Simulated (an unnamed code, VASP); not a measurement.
Two plane-wave programs on HgTe

File POSCAR:

```
HgTe
1.0
    0.0000000000      3.1370217585      3.1370217585
    3.1370217585      0.0000000000      3.1370217585
    3.1370217585      3.1370217585      0.0000000000
Hg Te
1 1
Direct
    0.0000000000      0.0000000000      0.0000000000
    0.5000000000      0.5000000000      0.5000000000
```

Contents of INCAR.step1:

```
SYSTEM = HgTe
PREC = Accurate
ENCUT = 520
EDIFF = 1E-5
ISMEAR = -1
SIGMA = 0.05
LREAL = .False.
LASPH = .True.
NELM = 60
ALGO = Normal
ISIF = 2
LWAVE = .True.
LCHARG = .False.
NBANDS = 16
GGA = PE
```

INCAR.step2

```
SYSTEM = HgTe
PREC = Accurate
ENCUT = 520
EDIFF = 1E-6
ISMEAR = -1
SIGMA = 0.05
LREAL = .False.
LASPH = .True.
NELM = 60
ALGO = Normal
ISIF = 2
LWAVE = .False.
LCHARG = .False.
GGA = PE
LHFCALC = .True.
HFSCREEN = 0.2079
PRECFOCK = Normal
NBANDS = 16
ISTART = 1
```

The input KPOINTS:

```
regular mesh
0
Gamma
  4 4 4
  0 0 0
```

The input input:

```
crystal:
  lattice:
    - [0.0, 3.1370217585, 3.1370217585]
    - [3.1370217585, 0.0, 3.1370217585]
    - [3.1370217585, 3.1370217585, 0.0]
  atoms:
    - { symbol: Hg, position: [0.0, 0.0, 0.0] }
    - { symbol: Te, position: [0.5, 0.5, 0.5] }
hamiltonian:
  xc: hse06
  pseudopotentials: { kind: paw }
kpoints:
  mp_grid: { grid: [4, 4, 4] }
scf:
  occupations: { method: fermi_dirac, width: 0.05 }
output:
  forces: true
  stress: true
  eigenvalues: true
```

Alike in both runs: task single point; functional HSE06; k mesh 4 × 4 × 4; occupations fermi-dirac, width 0.05 eV; no spin polarisation.

|  | VASP | unnamed code |
| --- | --- | --- |
| version | VASP 6.6.1 | unnamed code |
| potentials or method | VASP PAW PBE potentials, release 64 (Hg, Te) | unnamed-code PAW |
| plane-wave cutoff (eV) | 520 | 420 |
| valence electrons in the cell | 18 | 36 |

|  | VASP | unnamed code | unnamed code less VASP |
| --- | --- | --- | --- |
| gap on the k mesh at the Fermi level (eV) | none | none | - |
| pressure (GPa) | -3.1 | -3.1 | +0.08 |

A gap of «none» marks a metal or a gap that the smearing closes. The functional is the same, so the differences come from potentials, cutoffs and numerics. VASP's potentials hold 18 valence electrons a cell and the unnamed code's 36, so a difference there can come from the potentials and not from the codes.

The k mesh is coarse, so the values compare programs but aren't converged. Spin-orbit coupling is off throughout.

Time and hardware:

|  | VASP | unnamed code |
| --- | --- | --- |
| wall time | not given | 8.6 s |
| run on | 1 core | 2 threads |
| processor | Intel Xeon Platinum 8488C (Sapphire Rapids) | AMD EPYC 7R13 (Zen 3) |
| GPUs | none | 1 NVIDIA H100 GPU |
| launch command | `mpirun -np 1 vasp_std > vasp.out` | not recorded |

Each time is that of a single run on a host shared with other jobs, which can slow it. A time includes anything else that the run computed. The unnamed code was a development build.
